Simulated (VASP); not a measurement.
Runs of VASP 6.6.1 on MoSe. It takes space group Fm-3m (No. 225, cubic). The conventional cell has a = 5.220 Å, b = 5.220 Å, c = 5.220 Å, α = 90.00°, β = 90.00°, γ = 90.00°. Mo (site symmetry m-3m) has 6 Se at 2.61 Å within 3.4 Å. Se (site symmetry m-3m) has 6 Mo at 2.61 Å within 3.4 Å. 

```tsv
fixed moment (μB)	pressure (GPa)	moment (μB)
3.0	(b)	3.00
2.25	8.3	2.25
1.5	(a)	1.50
1.88	6.0	1.88
2.62	11.0	2.62
```

Alike in all rows: task single point; level PBE; potentials or basis VASP PAW PBE potentials, release 64 (Mo_sv, Se); spin collinear; cell as given; k mesh 14 × 14 × 14; cutoff (eV) 520; smearing gaussian 0.1 eV.

Estimate the missing entries.

(a) 4.1; (b) 14.5.

Caveats: the cell stands under pressure; the total moment is fixed, so each spin has its own Fermi level and the state may be an excited one.

Run times: 5 timed runs behind this (PBE single point; inputs of 2 atoms) needed 2.1 to 4.1 min of wall time each (median 2.5 min), on one MPI rank of virtual AMD Turin. Launch command: `mpirun -np 1 vasp_std > vasp.out`. The hosts were shared with other jobs.
